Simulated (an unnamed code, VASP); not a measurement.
## TiSe in VASP and in the unnamed code

```
CELL_PARAMETERS angstrom
3.50400 0.00000 0.00000
-1.75200 3.03455 0.00000
0.00000 0.00000 6.85526
ATOMIC_POSITIONS crystal
Ti 0.00000 0.00000 0.00000
Ti 0.00000 0.00000 0.50000
Se 0.33333 0.66667 0.25000
Se 0.66667 0.33333 0.75000
```

Alike in both runs: functional r2SCAN; k mesh 11 × 11 × 5; occupations fermi-dirac, width 0.1 eV; no spin polarisation.

The unnamed code relaxed the structure, and its values are those at the end. VASP's run is a single point on that final structure, the one shown.

|  | VASP | unnamed code |
| --- | --- | --- |
| version | VASP 6.6.1 | unnamed code |
| potentials or method | VASP PAW PBE potentials, release 64 (Ti_sv, Se) | PAW plane waves |
| plane-wave cutoff (eV) | 520 | 500 |
| valence electrons in the cell | 36 | 56 |

VASP gave:

| Property | Result |
| --- | --- |
| pressure (GPa) | -5.9 |

**Question.** Estimate the unnamed code's values.

**Answer.** Pressure (GPa): -6.2.

VASP's potentials were made for PBE, not for r2SCAN. With one functional, cell and mesh, what is left measures potentials, basis and numerics. VASP's potentials hold 36 valence electrons a cell and the unnamed code's 56, so a difference there can come from the potentials and not from the codes. The unnamed code's warnings: stress scf threshold loose.

Run times:

|  | VASP | unnamed code |
| --- | --- | --- |
| wall time | not given | 19 s |
| run on | 1 core | 2 threads |
| processor | Intel Xeon 8259CL | Arm Neoverse V1 |
| launch command | `mpirun -np 1 vasp_std > vasp.out` | `dft run input.yaml --threads 2 --pin off --max-ram 5632MiB --backend cpu --events-out ev --progress --plain --runs-dir out` |

Each time is that of a single run on a host shared with other jobs, which can slow it. The unnamed code's time covers its whole relaxation. The unnamed code was a development build. These times show the scale of the cost.
